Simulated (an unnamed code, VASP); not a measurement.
C11O: VASP beside the unnamed code

INCAR

```
PREC = Accurate ; ENCUT = 520
EDIFF = 1E-7 ; ISMEAR = 0
SIGMA = 0.05 ; LREAL = False
LASPH = True ; NELM = 80
ALGO = Normal ; ISIF = 2
LWAVE = False ; LCHARG = True
LDIPOL = True ; IDIPOL = 3
DIPOL = 0.5 0.5 0.319 ; GGA = PE
IVDW = 12 ; LELF = True
LVHAR = True ; LVACPOTAV = True
NBANDS = 37
```

Contents of KPOINTS:

```
regular mesh
0
Gamma
  8 7 1
```

POSCAR

```
C11O
1.0
    3.6473242347      0.0000000000      0.0000000000
   -1.6658829406      3.9310150970      0.0000000000
    0.0000000000      0.0000000000     23.1809581692
C O
11 1
Direct
    0.5001799340      0.3333933113      0.1725554212
    0.4998200660      0.6666066887      0.1725554212
    0.5001799340      0.8333933113      0.2257231425
    0.4998200660      0.1666066887      0.2257231425
    0.5000212331      0.3353169669      0.2788716798
    0.4999787669      0.6646830331      0.2788716798
    0.5001286273      0.8366480408      0.3322552327
    0.4998713727      0.1633519592      0.3322552327
    0.4997623703      0.3544335274      0.3809574266
    0.5002376297      0.6455664726      0.3809574266
    0.4997623703      0.8544335274      0.5470420194
    0.4997623703      0.8544335274      0.4974323358
```

Input for the unnamed code:

```yaml
crystal:
  lattice:
    - [3.6473242347, 0.0, 0.0]
    - [-1.6658829406, 3.931015097, 0.0]
    - [0.0, 0.0, 23.1809581692]
  atoms:
    - { symbol: C, position: [0.500179934, 0.3333933113, 0.1725554212] }
    - { symbol: C, position: [0.499820066, 0.6666066887, 0.1725554212] }
    - { symbol: C, position: [0.500179934, 0.8333933113, 0.2257231425] }
    - { symbol: C, position: [0.499820066, 0.1666066887, 0.2257231425] }
    - { symbol: C, position: [0.5000212331, 0.3353169669, 0.2788716798] }
    - { symbol: C, position: [0.4999787669, 0.6646830331, 0.2788716798] }
    - { symbol: C, position: [0.5001286273, 0.8366480408, 0.3322552327] }
    - { symbol: C, position: [0.4998713727, 0.1633519592, 0.3322552327] }
    - { symbol: C, position: [0.4997623703, 0.3544335274, 0.3809574266] }
    - { symbol: C, position: [0.5002376297, 0.6455664726, 0.3809574266] }
    - { symbol: O, position: [0.4997623703, 0.8544335274, 0.4974323358] }
    - { symbol: C, position: [0.4997623703, 0.8544335274, 0.5470420194] }
basis:
  ecutwfc: 420
kpoints:
  mp_grid: { grid: [8, 7, 1] }
hamiltonian:
  xc: pbe
  pseudopotentials: { kind: paw, paw: { folder: soft_1 } }
  dispersion: d3bj
scf:
  occupations: { method: gaussian, width: 0.05 }
output:
  forces: true
  eigenvalues: true
efield:
  axis: 3
  dipole_correction: true
  ramp_width: 0.04
```

Alike in both runs: task single point; functional PBE; dispersion D3(BJ); k mesh 8 × 7 × 1; occupations gaussian, width 0.05 eV; no spin polarisation.

|  | VASP | unnamed code |
| --- | --- | --- |
| version | VASP 6.6.1 | unnamed code |
| potentials or method | VASP PAW PBE potentials, release 64 (C, O) | scalar-relativistic, plane waves, PAW |
| plane-wave cutoff (eV) | 520 | 420 |
| valence electrons in the cell | 50 | 50 |

```tsv
	VASP	unnamed code	unnamed code less VASP
gap on the k mesh at the Fermi level (eV)	none	none	-
rms of the force components (eV/Å)	1.635	1.674	+0.0385
work function, face that differs most (eV)	5.63	5.68	+0.049
```

A gap of «none» marks a metal or a gap that the smearing closes.

Noted on VASP's run: the standard files for N, O and F lose accuracy on very short bonds.

Time and hardware:

|  | VASP | unnamed code |
| --- | --- | --- |
| wall time | not given | 46 s |
| run on | 1 core | 1 thread |
| processor | virtual AMD Turin | Arm Neoverse V2 |
| launch command | `mpirun -np 1 vasp_std > vasp.out` | `dft run input.yaml --threads 1 --pin off --max-ram 3072MiB --backend cpu --events-out ev --progress --plain --runs-dir out` |

Each time is that of a single run on a host shared with other jobs, which can slow it. A run may also have computed things that aren't shown. The unnamed code was a development build. These times show the scale of the cost.
